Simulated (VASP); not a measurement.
Si5Mo2, 7 atoms in the cell. The typed cell holds 7 atoms: a = 4.974 Å, b = 4.974 Å, c = 4.565 Å, α = 90.00°, β = 90.00°, γ = 120.00°. The cell was generated, and may not be a known phase.

```yaml
Program: VASP 6.6.1
Task: single point
Functional: PBE
Potentials_or_basis: VASP PAW PBE potentials, release 64 (Si, Mo_sv)
Cutoff: 500 eV
k_mesh: 4 × 4 × 3
Occupations: gaussian, width 0.2 eV
Spin: no spin polarisation
Dipole_correction: no
Further_INCAR_settings: ALGO = Normal; EDIFF = 1e-06; NBANDS = 33
```

Potentials or basis: VASP PAW PBE potentials, release 64 (Si, Mo_sv).

The run is started by

```sh
$ cat potpaw_PBE.64/Si/POTCAR potpaw_PBE.64/Mo_sv/POTCAR > POTCAR
$ mpirun -np 1 vasp_std > vasp.out
```

Hardware: 1 thread of Intel Xeon 8481C, on a shared host.

**Question.** Estimate the wall time of this run.

**Answer.** It took 25 s on 1 thread of Intel Xeon 8481C, with other jobs on the host, peak memory 0.2 GiB. Counts: scf iterations 13, k points 9.
